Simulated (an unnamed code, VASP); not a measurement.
# Two plane-wave programs on Ta2Ru

```
CELL_PARAMETERS angstrom
7.43514 0.00000 0.00000
-3.71757 6.43902 0.00000
0.00000 0.00000 2.82322
ATOMIC_POSITIONS crystal
Ta 0.65096 0.00000 0.50000
Ta 0.00000 0.65096 0.50000
Ta 0.34904 0.34904 0.50000
Ta 0.00000 0.00000 0.50000
Ru 0.33333 0.66667 0.50000
Ru 0.66667 0.33333 0.50000
```

Alike in both runs: functional PBE; k mesh 3 × 3 × 6; occupations gaussian, width 0.1 eV; no spin polarisation.

The unnamed code relaxed the structure, and its values are those at the end. VASP's run is a single point on that final structure, the one shown.

|  | VASP | unnamed code |
| --- | --- | --- |
| version | VASP 6.6.1 | unnamed code |
| potentials or method | VASP PAW PBE potentials, release 64 (Ta_sv_GW, Ru_sv) | scalar-relativistic, plane waves, PAW |
| plane-wave cutoff (eV) | 560 | 420 |
| valence electrons in the cell | 84 | 84 |

|  | VASP | unnamed code | unnamed code less VASP |
| --- | --- | --- | --- |
| gap on the k mesh at the Fermi level (eV) | none | none | - |
| pressure (GPa) | -0.7 | -0.4 | +0.35 |
| rms of the force components (eV/Å) | 0.006 | 0.008 | +0.0022 |

A gap of «none» marks a metal or a gap that the smearing closes. With one functional, cell and mesh, what is left measures potentials, basis and numerics.

The k mesh is coarse, so the values compare programs but aren't converged. Spin-orbit coupling is off throughout.

How long it took:

- unnamed code: 56 s of wall time on 1 thread of an Intel Xeon at 2.5 GHz (Skylake/Cascade Lake), started by `dft run input.yaml --threads 1 --pin off --max-ram 2560MiB --backend cpu --events-out ev --progress --plain --runs-dir out`.

Each time is that of a single run on a shared host, so it is rough. The unnamed code's time covers its whole relaxation, of 4 steps. The unnamed code was a development build. These times show the scale of the cost.
